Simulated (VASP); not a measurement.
The system is LiPb2N3.

```
CELL_PARAMETERS angstrom
3.66958 0.00000 0.00000
-1.83479 3.17795 0.00000
0.00000 0.00000 8.98229
ATOMIC_POSITIONS crystal
Li 0.00000 0.00000 0.00000
Pb 0.33333 0.66667 0.65599
Pb 0.66667 0.33333 0.34401
N 0.33333 0.66667 0.16590
N 0.66667 0.33333 0.83410
N 0.00000 0.00000 0.50000
```

* Program: VASP 6.6.1
* Task: relaxation of cell and atoms
* Functional: PBEsol
* Potentials or basis: VASP PAW PBE potentials, release 64 (Li_sv, Pb_d, N)
* Cutoff: 600 eV
* k mesh: 6 × 6 × 2
* Occupations: fermi-dirac, width 0.03 eV
* Spin: no spin polarisation

At the start: pressure -14.2 GPa; volume 17.46 Å³/atom.

**Question.** How do energy, volume and symmetry change on relaxing?

**Answer.** Over 16 steps the energy falls by 467.1 meV/atom and the volume is 13.27 Å³/atom (-24.0 %); space group P-3m1 (No. 164, to 0.1 Å) before and after.

Step by step:
| step | energy change (eV) | largest force (eV/Å) | pressure (GPa) | volume (Å³) |
| --- | --- | --- | --- | --- |
| 1 | 0.0000 | 2.6969 | -14.16 | 104.75 |
| 2 | -2.3984 | 2.6309 | -2.39 | 83.06 |
| 3 | -2.5490 | 1.9816 | 6.61 | 77.44 |
| 4 | -2.5533 | 2.0836 | 5.41 | 78.06 |
| 5 | -2.6797 | 1.2295 | 3.02 | 79.82 |
| 6 | -2.7478 | 0.4332 | 3.49 | 79.15 |
| 7 | -2.7738 | 0.1831 | -2.22 | 82.41 |
| 8 | -2.7810 | 0.1463 | -0.51 | 81.35 |
| 9 | -2.7863 | 0.1453 | -0.42 | 81.10 |
| 10 | -2.7966 | 0.1424 | -0.13 | 80.36 |
| 11 | -2.7892 | 0.1281 | 0.57 | 78.85 |
| 12 | -2.7983 | 0.1427 | 0.13 | 79.89 |
| 13 | -2.8025 | 0.0207 | -0.19 | 79.79 |
| 14 | -2.8026 | 0.0214 | -0.28 | 79.76 |
| 15 | -2.8024 | 0.0355 | 0.43 | 79.32 |
| 16 | -2.8028 | 0.0016 | 0.03 | 79.59 |

Final structure:
```xyz
6
Lattice="3.3821 0.0000 0.0000 -1.6910 2.9290 0.0000 0.0000 0.0000 8.0345" Properties=species:S:1:pos:R:3 pbc="T T T"
Li    0.0000    0.0000    0.0000
Pb    0.0000    1.9527    5.5372
Pb    1.6910    0.9763    2.4973
N     0.0000    1.9527    1.3745
N     1.6910    0.9763    6.6600
N     0.0000    0.0000    4.0172
```

Caveat: the cutoff is under 1.25 times the usual one of these potentials, so pressure, stress and relaxed cells hold a basis-set (Pulay) error; the volume moved by over 15 % at a fixed basis, so the end points are rough; the PAW data sets were made with another functional, which shifts forces and pressure a little.

Run time: the PBEsol cell relaxation behind this (6 atoms in its input) took 7.9 min on one MPI rank of AMD EPYC 7R13 (Zen 3). The command was `mpirun -np 1 vasp_std > vasp.out`. The host was shared with other jobs, which can slow a run.
